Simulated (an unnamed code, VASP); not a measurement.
**Ru: VASP beside the unnamed code**

```xyz
2
Lattice="2.7200 0.0000 0.0000 -1.3600 2.3556 0.0000 0.0000 0.0000 4.2968" Properties=species:S:1:pos:R:3 pbc="T T T"
Ru    0.0000    1.5704    1.0742
Ru    1.3600    0.7852    3.2226
```

Alike in both runs: task relaxation of cell and atoms; functional LDA; k mesh 18 × 18 × 10; occupations gaussian, width 0.1 eV; no spin polarisation.

|  | VASP | unnamed code |
| --- | --- | --- |
| version | VASP 6.6.1 | unnamed code |
| potentials or method | VASP PAW LDA potentials, release 64 (Ru_pv) | scalar-relativistic, plane waves, PAW |
| plane-wave cutoff (eV) | 600 | 420 |
| valence electrons in the cell | 28 | 32 |

```tsv
	VASP	unnamed code	unnamed code less VASP
gap on the k mesh at the Fermi level, each at its own relaxed structure (eV)	none	none	-
relaxed volume (Å³/atom)	13.12	13.08	-0.035
relaxed length of the cell vector where the two differ most in proportion (Å)	4.230	4.226	-0.0040
```

LDA's correlation is that of Perdew and Zunger in VASP and of Perdew and Wang (1992) in the unnamed code. A gap of «none» marks a metal or a gap that the smearing closes. VASP's potentials hold 28 valence electrons a cell and the unnamed code's 32, so a difference there can come from the potentials and not from the codes.

How long it took:

- unnamed code: 39 s of wall time on 1 thread (processor not recorded), started by `dft run input.yaml --threads 1 --pin off --max-ram 2560MiB --backend cpu --events-out ev --progress --plain --runs-dir out`.

Each time is that of a single run on a host shared with other jobs, which can slow it. The unnamed code's time covers its whole relaxation, of 6 steps. The unnamed code was a development build.
